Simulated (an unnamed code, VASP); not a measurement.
## ZnO in VASP and in the unnamed code

Contents of INCAR:

```
SYSTEM = ZnO
PREC     = Accurate       ! precision mode
ENCUT    = 520            ! plane-wave cutoff, eV
EDIFF    = 1E-7           ! SCF threshold, eV
ISMEAR   = 0              ! smearing method
SIGMA    = 0.05           ! smearing width, eV
LREAL    = .FALSE.        ! projectors in reciprocal space
LASPH    = .TRUE.         ! aspherical terms in the spheres
NELM     = 80             ! most SCF steps
ALGO     = Normal         ! electronic algorithm
ISIF     = 2              ! what is computed and relaxed
LWAVE    = .FALSE.        ! write WAVECAR
LCHARG   = .FALSE.        ! write CHGCAR
NBANDS   = 26             ! bands
```

Contents of KPOINTS:

```
Automatic mesh
0
G
  12 12 6
  0 0 0
```

File POSCAR:

```
ZnO
1.0
    3.2770068899      0.0000000000      0.0000000000
   -1.6385034449      2.8379712150      0.0000000000
    0.0000000000      0.0000000000      4.8745477487
Zn O
2 2
Direct
    0.3333333333      0.6666666667      0.0018514197
    0.6666666667      0.3333333333      0.5018514197
    0.3333333333      0.6666666667      0.4028559245
    0.6666666667      0.3333333333      0.9028559245
```

Input for the unnamed code:

```yaml
crystal:
  lattice:
    - [3.2770068899, 0.0, 0.0]
    - [-1.6385034449, 2.837971215, 0.0]
    - [0.0, 0.0, 4.8745477487]
  atoms:
    - { symbol: Zn, position: [0.3333333333, 0.6666666667, 0.0018514197] }
    - { symbol: Zn, position: [0.6666666667, 0.3333333333, 0.5018514197] }
    - { symbol: O, position: [0.3333333333, 0.6666666667, 0.4028559245] }
    - { symbol: O, position: [0.6666666667, 0.3333333333, 0.9028559245] }
basis:
  ecutwfc: 520.0
kpoints:
  mp_grid: { grid: [12, 12, 6] }
hamiltonian:
  xc: lda
  pseudopotentials: { kind: paw, paw: { folder: soft_1 } }
scf:
  occupations: { method: gaussian, width: 0.05 }
output:
  forces: true
  stress: true
  eigenvalues: true
  write_density: true
  write_potential: true
  elf: true
  volumetric_format: npy
```

Alike in both runs: task single point; functional LDA; k mesh 12 × 12 × 6; occupations gaussian, width 0.05 eV; no spin polarisation.

|  | VASP | unnamed code |
| --- | --- | --- |
| version | VASP 6.6.1 | unnamed code |
| potentials or method | VASP PAW LDA potentials, release 64 (Zn, O), cutoff 520 eV | scalar-relativistic, plane waves, PAW |
| valence electrons in the cell | 36 | 36 |

The unnamed code gave:

```
gap on the k mesh at the Fermi level (eV)                     : 0.88
least direct gap on the mesh (eV)                             : 0.88
pressure (GPa)                                                : -0.8
traceless stress, the component that is largest in VASP (GPa) : 5.60
rms of the force components (eV/Å)                            : 0.030
```

Question: Estimate VASP's values.

Answer: gap on the k mesh at the Fermi level (eV): 0.89; least direct gap on the mesh (eV): 0.89; pressure (GPa): 0.5; traceless stress, the component that is largest in VASP (GPa): 5.66; rms of the force components (eV/Å): 0.040.

LDA's correlation is that of Perdew and Zunger in VASP and of Perdew and Wang (1992) in the unnamed code. Atom by atom the forces differ by 0.010 eV/Å (rms over components).

Run times:

- unnamed code: 29 s of wall time on 1 thread of an Arm Neoverse N1, started by `dft run input.yaml --threads 1 --pin off --max-ram 2048MiB --backend cpu --events-out ev --progress --plain --runs-dir out`.

Each time is that of a single run on a shared host, so it is rough. A time includes anything else that the run computed. The unnamed code was a development build.
